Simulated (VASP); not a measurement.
# AlP in VASP: notebook

Runs on AlP. Level: r2SCAN. Tasks: single point.

Everything below comes from runs of VASP 6.6.1. Logs are shortened: lines on timing, memory, paths and dates and some standing lists are left out, and cuts for length are marked.

## 1. The cell of the first run

The typed cell holds 2 atoms: a = 3.850 Å, b = 3.850 Å, c = 3.875 Å, α = 90.00°, β = 60.21°, γ = 120.00°.

## 2. Single point, r2SCAN

POSCAR

```
AlP
1.0
    3.8496382701     -0.0000000028      0.0001916472
   -1.9248191374      3.3338845414      0.0000000000
    1.9249777913      1.1113864460      3.1736996832
P Al
1 1
Direct
   -0.0009840672      0.4995079664      0.5014647783
    0.5009840672      0.2504920336      0.2485352217
```

INCAR.step1

```
SYSTEM = AlP
PREC = Accurate ; ENCUT = 550
ISMEAR = 0 ; SIGMA = 0.02
LREAL = .False. ; LASPH = .True.
NELM = 120 ; NBANDS = 11
GGA = PE ; ALGO = Normal
EDIFF = 1E-5 ; LWAVE = .True.
LCHARG = .False. ; GGA_COMPAT = .False.
```

INCAR.step2

```
SYSTEM = AlP
PREC = Accurate ; ENCUT = 550
EDIFF = 1E-6 ; ISMEAR = 0
SIGMA = 0.02 ; LREAL = .False.
LASPH = .True. ; NELM = 120
ALGO = Normal ; ISIF = 2
LWAVE = .False. ; LCHARG = .False.
METAGGA = R2SCAN ; LMIXTAU = .True.
NBANDS = 11 ; ISTART = 1
GGA_COMPAT = .False.
```

KPOINTS

```
regular mesh
0
Gamma
  9 9 8
  0 0 0
```

Potentials or basis: VASP PAW PBE potentials, release 64 (P, Al).

Launch:

```
$ cat potpaw_PBE.64/P/POTCAR potpaw_PBE.64/Al/POTCAR > POTCAR
$ cp INCAR.step1 INCAR
$ mpirun -np 1 vasp_std > vasp.out
$ cp INCAR.step2 INCAR
$ mpirun -np 1 vasp_std > vasp.out
```

OUTCAR:

```text
SYSTEM = AlP
   PREC = Accurate
   ENCUT = 550
   EDIFF = 1E-6
   ISMEAR = 0
   LREAL = .False.
   LASPH = .True.
   NELM = 120
   ISIF = 2
   METAGGA = R2SCAN
   ISTART = 1

 ion  position               nearest neighbor table
   1  0.999  0.500  0.501-   2 2.36   2 2.36   2 2.36   2 2.37
   2  0.501  0.250  0.249-   1 2.36   1 2.36   1 2.36   1 2.37

  LATTYP: Found a base centered monoclinic cell.
 ALAT       =     6.6677690828
 B/A-ratio  =     0.5773502692
 C/A-ratio  =     0.5811048213
 COS(beta)  =    -0.5737143403

  Lattice vectors:

 A1 = (  -3.8496382701,   0.0000000028,  -0.0001916472)
 A2 = (  -1.9248191327,  -3.3338845386,  -0.0001916472)
 A3 = (   1.9249777913,   1.1113864460,   3.1736996832)

Analysis of symmetry for initial positions (statically):
=====================================================================
 Subroutine PRICEL returns:
 Original cell was already a primitive cell.

 Routine SETGRP: Setting up the symmetry group for a
 base centered monoclinic supercell.

 Subroutine GETGRP returns: Found  2 space group operations
 (whereof  2 operations were pure point group operations)
 out of a pool of  4 trial point group operations.

The static configuration has the point symmetry C_1h.

Analysis of symmetry for dynamics (positions and initial velocities):
=====================================================================
 Subroutine PRICEL returns:
 Original cell was already a primitive cell.

 Routine SETGRP: Setting up the symmetry group for a
 base centered monoclinic supercell.

 Subroutine GETGRP returns: Found  2 space group operations
 (whereof  2 operations were pure point group operations)
 out of a pool of  4 trial point group operations.

The dynamic configuration has the point symmetry C_1h.

 Subroutine INISYM returns: Found  2 space group operations
 (whereof  2 operations are pure point group operations),
 and found     1 'primitive' translations

----------------------------------------------------------------------------------------

                                     Primitive cell

  volume of cell :      40.7304

  direct lattice vectors                    reciprocal lattice vectors
     3.849638270 -0.000000003  0.000191647     0.259775125  0.149981238 -0.210085556
    -1.924819137  3.333884541  0.000000000     0.000005230  0.299953419 -0.105042778
     1.924977791  1.111386446  3.173699683    -0.000015687 -0.000009057  0.315102361

  length of vectors
     3.849638275  3.849638275  3.874672761     0.366215003  0.317814472  0.315102361

  position of ions in fractional coordinates (direct lattice)
     0.999015933  0.499507966  0.501464778
     0.500984067  0.250492034  0.248535222

  ion indices of the primitive-cell ions
   primitive index   ion index
                 1           1
                 2           2

----------------------------------------------------------------------------------------

 KPOINTS: regular mesh

Automatic generation of k-mesh.
 Grid dimensions read from file:
 generate k-points for:    9    9    8

 Generating k-lattice:

  Cartesian coordinates                     Fractional coordinates (reciprocal lattice)
     0.028863903  0.016664582 -0.023342840     0.111111111 -0.000000000 -0.000000000
     0.000000581  0.033328158 -0.011671420     0.000000000  0.111111111  0.000000000
    -0.000001961 -0.000001132  0.039387795    -0.000000000  0.000000000  0.125000000

  Length of vectors
     0.040690556  0.035312719  0.039387795

  Shift w.r.t. Gamma in fractional coordinates (k-lattice)
     0.000000000  0.000000000  0.000000000

 Subroutine IBZKPT returns following result:
 ===========================================

 Found    185 irreducible k-points:

 Following reciprocal coordinates:
            Coordinates               Weight
  0.000000  0.000000  0.000000      1.000000
  0.111111  0.000000  0.000000      2.000000
  0.222222  0.000000  0.000000      2.000000
  0.333333  0.000000  0.000000      2.000000
  0.444444  0.000000  0.000000      2.000000
  0.000000  0.111111  0.000000      4.000000
[... 16 lines left out ...]
  0.222222  0.444444 -0.000000      4.000000
 -0.333333  0.444444 -0.000000      4.000000
 [... further k-points ...]
   k-points           NKPTS =    185   k-points in BZ     NKDIM =    185   number of bands    NBANDS=     11
   number of dos      NEDOS =    301   number of ions     NIONS =      2
   total plane-waves  NPLWV =  27000
   dimension x,y,z NGX =    30 NGY =   30 NGZ =   30
   dimension x,y,z NGXF=    60 NGYF=   60 NGZF=   60
   ions per type =               1   1
   NGX,Y,Z   is equivalent  to a cutoff of  12.96, 12.96, 12.87 a.u.
   NGXF,Y,Z  is equivalent  to a cutoff of  25.91, 25.91, 25.74 a.u.
 SYSTEM =  AlP
   PREC   = accura    normal or accurate (medium, high low for compatibility)
   ISTART =      1    job   : 0-new  1-cont  2-samecut
   ICHARG =      0    charge: 1-file 2-atom 10-const
   ISPIN  =      1    spin polarized calculation?
   LNONCOLLINEAR =      F non collinear calculations
   LSORBIT =      F    spin-orbit coupling
   LASPH  =      T    aspherical Exc in radial PAW
   ENCUT  =  550.0 eV  40.42 Ry    6.36 a.u.   7.36  7.36  7.41*2*pi/ulx,y,z
   NELM   =    120;   NELMIN=  2; NELMDL=  0     # of ELM steps
   EDIFF  = 0.1E-05   stopping-criterion for ELM
   LREAL  =      F    real-space projection
   EDIFFG = 0.1E-04   stopping-criterion for IOM
   NSW    =      0    number of steps for IOM
   IBRION =     -1    ionic relax: 0-MD 1-quasi-New 2-CG
   NFREE  =      0    steps in history (QN), initial steepest desc. (CG)
   ISIF   =      2    stress and relaxation
   ISYM   =      2    0-nonsym 1-usesym 2-fastsym
   POTIM  = 0.5000    time-step for ionic-motion
   TEBEG  =    0.0;   TEEND  =   0.0 temperature during run
   PSTRESS=    0.0 pullay stress
   NELECT =       8.0000    total number of electrons
   NUPDOWN=      -1.0000    fix difference up-down
   EMIN   =  10.00;   EMAX   =-10.00  energy-range for DOS
   EFERMI =   0.00;   METHOD = LEGACY
   ISMEAR =     0;   SIGMA  =   0.02  broadening in eV -4-tet -1-fermi 0-gaus
   EFERMI_NEDOS =   21; number of points for ismear=-14 and -15
   IALGO  =     38    algorithm
   IMIX   =      4    mixing-type and parameters
     AMIX     =   0.40;   BMIX     =  1.00
     AMIX_MAG =   1.60;   BMIX_MAG =  1.00
  volume/ion in A,a.u.               =      20.37       137.43
  Fermi-wavevector in a.u.,A,eV,Ry     =   0.951624  1.798308 12.321267  0.905588
  Thomas-Fermi vector in A             =   2.080111
   LORBIT       =      0    0 simple, 1 ext, 2 COOP (PROOUT), +10 PAW based schemes
   METAGGA = R2SCAN    functional components
   LHFCALC =     F    Hartree Fock is set to
   AEXX    =    0.0000 exact exchange contribution
   IVDW    =     0    specifies the selected vdW correction
   LEPSILON=     F    determine dielectric tensor
   LRPA    =     F    only Hartree local field effects (RPA)
 non-spin polarized calculation
 Gauss-broadening in eV      SIGMA  =   0.02
  energy-cutoff  :      550.00
  volume of cell :       40.73
 maximum number of plane-waves:      1243
 NGX is ok and might be reduce to    30
   NGX = 15   NGY = 15   NGZ = 15

 number of electron       7.9999999 magnetization

 Free energy of the ion-electron system (eV)
  ---------------------------------------------------
  ext. energy  EPLUGINS =         0.00000000
  ---------------------------------------------------
  free energy    TOTEN  =       -17.20862374 eV

  energy without entropy =      -17.20862374  energy(sigma->0) =      -17.20862374

 E-fermi :   4.5677     XC(G=0):  -9.6274

 val. band max:        4.4278662365   @ k =   0.0000   0.0000   0.0000
 cond. band min:       6.3896064754   @ k =   0.4444   0.0000   0.0000
 fundamental gap:      1.9617402389
 Fermi energy:         4.5676770753

 k-point     1 :       0.0000    0.0000    0.0000
  band No.  band energies     occupation
      1      -7.5852      2.00000
      2       4.3406      2.00000
      3       4.4277      2.00000
      4       4.4279      2.00000
      5       8.3804      0.00000
      6       9.3053      0.00000
      7       9.4147      0.00000
      8       9.4155      0.00000
      9      13.7079      0.00000
     10      13.7095      0.00000
     11      15.5928      0.00000

 k-point     2 :       0.1111    0.0000    0.0000
  band No.  band energies     occupation
      1      -7.3950      2.00000
      2       3.5008      2.00000
      3       3.9731      2.00000
      4       4.0356      2.00000
      5       8.8648      0.00000
      6       9.2919      0.00000
      7      10.0144      0.00000
      8      10.0735      0.00000
      9      12.5036      0.00000
     10      13.9550      0.00000
     11      16.4774      0.00000

 k-point     3 :       0.2222    0.0000    0.0000
  band No.  band energies     occupation
      1      -6.8478      2.00000
      2       1.8996      2.00000
      3       3.2139      2.00000
      4       3.2875      2.00000
      5       7.8977      0.00000
      6       9.2765      0.00000
      7      11.5481      0.00000
      8      11.5998      0.00000
      9      12.6180      0.00000
     10      14.6930      0.00000
     11      18.5450      0.00000

 k-point     4 :       0.3333    0.0000    0.0000
  band No.  band energies     occupation
      1      -6.0410      2.00000
      2       0.3152      2.00000
      3       2.5725      2.00000
      4       2.6517      2.00000
      5       6.9810      0.00000
      6       7.9869      0.00000
      7      13.4723      0.00000
      8      13.4976      0.00000
      9      14.8823      0.00000
     10      15.9038      0.00000
     11      19.7473      0.00000

 k-point     5 :       0.4444    0.0000    0.0000
  band No.  band energies     occupation
      1      -5.2861      2.00000
      2      -0.8452      2.00000
      3       2.2245      2.00000
      4       2.3061      2.00000
      5       6.3896      0.00000
      6       7.3254      0.00000
      7      15.5718      0.00000
      8      15.5743      0.00000
      9      17.0303      0.00000
     10      17.4619      0.00000
     11      17.9720      0.00000
[... 211 lines left out ...]
 k-point    21 :      -0.0000    0.4444   -0.0000
  band No.  band energies     occupation
      1      -5.9178      2.00000
      2      -1.1021      2.00000
      3       3.5862      2.00000
      4       3.6325      2.00000
      5       7.7203      0.00000
      6       9.6086      0.00000
      7       9.6666      0.00000
      8      13.3296      0.00000
      9      15.8302      0.00000
     10      15.9903      0.00000
     11      16.7823      0.00000

 k-point    22 :       0.1111    0.4444   -0.0000
  band No.  band energies     occupation
      1      -5.7469      2.00000
      2      -1.1331      2.00000
      3       2.8390      2.00000
      4       3.4315      2.00000
      5       8.2502      0.00000
      6       9.4859      0.00000
      7      10.0406      0.00000
      8      13.5991      0.00000
      9      15.5313      0.00000
     10      15.6462      0.00000
     11      17.2435      0.00000

 k-point    23 :       0.2222    0.4444   -0.0000
  band No.  band energies     occupation
      1      -5.6979      2.00000
      2      -0.5148      2.00000
      3       1.4922      2.00000
      4       3.2986      2.00000
      5       8.2739      0.00000
      6      10.7102      0.00000
      7      11.1158      0.00000
      8      12.6100      0.00000
      9      13.4026      0.00000
     10      15.3851      0.00000
     11      18.2737      0.00000

 k-point    24 :      -0.3333    0.4444   -0.0000
  band No.  band energies     occupation
      1      -6.1341      2.00000
      2      -0.3902      2.00000
      3       2.8205      2.00000
      4       3.6910      2.00000
      5       8.4617      0.00000
      6       9.7290      0.00000
      7      10.0169      0.00000
      8      12.8395      0.00000
      9      13.5696      0.00000
     10      15.7320      0.00000
     11      17.2950      0.00000

 [... further k-points ...]
[... 5 lines left out ...]
  --------------------------------------------------------------------------------------
  -------------------------------------------------------------------------------------
  Total        0.2461240      0.2465909     -0.0803973     -0.0004044     -0.0000079     -0.0000136
  in kB        9.6815671      9.6999350     -3.1625193     -0.0159071     -0.0003097     -0.0005362
  external PRESSURE =       5.4063276 kB  Pullay stress =       0.0000000 kB

 VOLUME and BASIS-vectors are now :
 -----------------------------------------------------------------------------
  energy-cutoff  :      550.00
  volume of cell :       40.73
      direct lattice vectors                 reciprocal lattice vectors
     3.849638270 -0.000000003  0.000191647     0.259775125  0.149981238 -0.210085556
    -1.924819137  3.333884541  0.000000000     0.000005230  0.299953419 -0.105042778
     1.924977791  1.111386446  3.173699683    -0.000015687 -0.000009057  0.315102361

 POSITION                                       TOTAL-FORCE (eV/Angst)
 -----------------------------------------------------------------------------------
      3.84970      2.22262      1.59169        -0.000037     -0.000022     -0.005243
      1.92488      1.11133      0.78887         0.000037      0.000022      0.005243
 -----------------------------------------------------------------------------------
    total drift:                                0.000001      0.000000     -0.000371

  FREE ENERGIE OF THE ION-ELECTRON SYSTEM (eV)
  ---------------------------------------------------
  free  energy   TOTEN  =       -17.2086237409 eV

  energy  without entropy=      -17.2086237409  energy(sigma->0) =      -17.20862374
```

Wall time 8 min (1 thread of AMD EPYC 7R43 (Zen 3), shared host); peak memory 0.2 GiB.

What came out:

* Free energy: -17.2086 eV
* Pressure: 0.5 GPa
* Largest force: 0.005 eV/Å
* Band gap on the k mesh: 1.96 eV, indirect (least direct gap 3.95 eV)

Forces on the atoms (eV/Å):
```
P    0.000  0.000 -0.005
Al   0.000  0.000  0.005
```

Stress tensor (GPa, compression positive):
```
 0.97  0.00  0.00
 0.00  0.97  0.00
 0.00  0.00 -0.32
```

Caveat: the PAW data sets were made with another functional, which shifts forces and pressure a little. r2SCAN opens gaps a little over a GGA but as a rule still falls short of measured ones.

## 3. Single point, r2SCAN

POSCAR is that of step 2.

INCAR.step1

```
PREC = Accurate
ENCUT = 550
ISMEAR = 0
SIGMA = 0.02
LREAL = False
LASPH = True
NELM = 120
NBANDS = 11
GGA = PE
ALGO = Normal
EDIFF = 1E-5
LWAVE = True
LCHARG = False
ISYM = 0
GGA_COMPAT = False
```

INCAR.step2

```
PREC = Accurate
ENCUT = 550
EDIFF = 1E-6
ISMEAR = 0
SIGMA = 0.02
LREAL = False
LASPH = True
NELM = 120
ALGO = Normal
ISIF = 2
LWAVE = False
LCHARG = False
METAGGA = R2SCAN
LMIXTAU = True
NBANDS = 11
ISTART = 1
ISYM = 0
GGA_COMPAT = False
```

KPOINTS

```
regular mesh
0
Gamma
  9 9 8
```

Potentials or basis: VASP PAW PBE potentials, release 64 (P, Al).

Launch:

```
$ cat potpaw_PBE.64/P/POTCAR potpaw_PBE.64/Al/POTCAR > POTCAR
$ cp INCAR.step1 INCAR
$ mpirun -np 1 vasp_std > vasp.out
$ cp INCAR.step2 INCAR
$ mpirun -np 1 vasp_std > vasp.out
```

Run time: 6.1 min. Hardware: 1 thread of Intel Xeon Platinum 8488C (Sapphire Rapids), shared host; peak memory 0.28 GiB.

It converged, with:

```yaml
Free_energy: -17.2086 eV
Pressure: 0.5 GPa
Largest_force: 0.005 eV/Å
Band_gap_on_the_k_mesh: 1.96 eV, indirect (least direct gap 3.95 eV)
```

Forces on the atoms (eV/Å):
```
P    0.000  0.000 -0.005
Al   0.000  0.000  0.005
```

Stress tensor (GPa, compression positive):
```
 0.97  0.00  0.00
 0.00  0.97  0.00
 0.00  0.00 -0.32
```

Levels at points of the mesh, in eV from the valence-band top:
| k point | band 1 | band 2 | band 3 | band 4 | band 5 | band 6 | band 7 | band 8 |
| --- | --- | --- | --- | --- | --- | --- | --- | --- |
| (0.00, 0.00, 0.00) | -12.01 | -0.09 | 0.00 | 0.00 | 3.95 | 4.88 | 4.99 | 4.99 |
| (0.00, 0.00, 0.50) | -10.30 | -5.72 | -0.77 | -0.77 | 3.38 | 5.25 | 5.25 | 8.97 |

Caveat: the PAW data sets were made with another functional, which shifts forces and pressure a little. r2SCAN opens gaps a little over a GGA but as a rule still falls short of measured ones.

## 4. Single point, r2SCAN

This run uses another cell than the first one, of 20.45 Å³/atom, 1.004 times its volume.

POSCAR

```
AlP
1.0
    3.8496382749      0.0000000000      0.0000000000
   -1.9248191374      3.3338845414      0.0000000000
    1.9248191374      1.1112948471      3.1869613873
P Al
1 1
Direct
    0.0000000000      0.5000000000      0.5000000000
    0.5000000000      0.2500000000      0.2500000000
```

INCAR.step1

```
SYSTEM = AlP
PREC     = Accurate       ! precision mode
ENCUT    = 550            ! plane-wave cutoff, eV
ISMEAR   = 0              ! smearing method
SIGMA    = 0.02           ! smearing width, eV
LREAL    = .False.        ! projectors in reciprocal space
LASPH    = .True.         ! aspherical terms in the spheres
NELM     = 120            ! most SCF steps
NBANDS   = 11             ! bands
GGA      = PE             ! functional
ALGO     = Normal         ! electronic algorithm
EDIFF    = 1E-5           ! SCF threshold, eV
LWAVE    = .True.         ! write WAVECAR
LCHARG   = .False.        ! write CHGCAR
ISYM     = 0            
GGA_COMPAT= .False.
```

INCAR.step2

```
SYSTEM = AlP
PREC     = Accurate       ! precision mode
ENCUT    = 550            ! plane-wave cutoff, eV
EDIFF    = 1E-6           ! SCF threshold, eV
ISMEAR   = 0              ! smearing method
SIGMA    = 0.02           ! smearing width, eV
LREAL    = .False.        ! projectors in reciprocal space
LASPH    = .True.         ! aspherical terms in the spheres
NELM     = 120            ! most SCF steps
ALGO     = Normal         ! electronic algorithm
ISIF     = 2              ! what is computed and relaxed
LWAVE    = .False.        ! write WAVECAR
LCHARG   = .True.         ! write CHGCAR
METAGGA  = R2SCAN         ! meta-GGA
LMIXTAU  = .True.       
LELF     = .True.         ! ELF
LVHAR    = .True.       
NBANDS   = 11             ! bands
ISTART   = 1            
ISYM     = 0            
GGA_COMPAT= .False.
```

KPOINTS

```
regular mesh
0
Gamma
  9 9 8
  0 0 0
```

Launch:

```
$ cat potpaw_PBE.64/P/POTCAR potpaw_PBE.64/Al/POTCAR > POTCAR
$ cp INCAR.step1 INCAR
$ mpirun -np 1 vasp_std > vasp.out
$ cp INCAR.step2 INCAR
$ mpirun -np 1 vasp_std > vasp.out
```

Run time: 6.4 min. Hardware: 1 thread of Intel Xeon Platinum 8488C (Sapphire Rapids), shared host; peak memory 0.28 GiB.

It converged, with:

* Free energy: -17.2071 eV
* Pressure: 0.2 GPa
* Largest force: 0.124 eV/Å
* Band gap on the k mesh: 1.98 eV, indirect (least direct gap 3.91 eV)

Forces on the atoms (eV/Å):
```
P    0.000  0.000  0.124
Al   0.000  0.000 -0.124
```

Stress tensor (GPa, compression positive):
```
 1.02  0.00  0.00
 0.00  1.02  0.00
 0.00  0.00 -1.51
```

Levels at points of the mesh, in eV from the valence-band top:
| k point | band 1 | band 2 | band 3 | band 4 | band 5 | band 6 | band 7 | band 8 |
| --- | --- | --- | --- | --- | --- | --- | --- | --- |
| (0.00, 0.00, 0.00) | -11.98 | -0.06 | 0.00 | 0.00 | 3.91 | 4.84 | 5.02 | 5.02 |
| (0.00, 0.00, 0.50) | -10.31 | -5.67 | -0.75 | -0.75 | 3.41 | 5.26 | 5.26 | 8.99 |

Caveat: the PAW data sets were made with another functional, which shifts forces and pressure a little. A k mesh can miss the band edges.
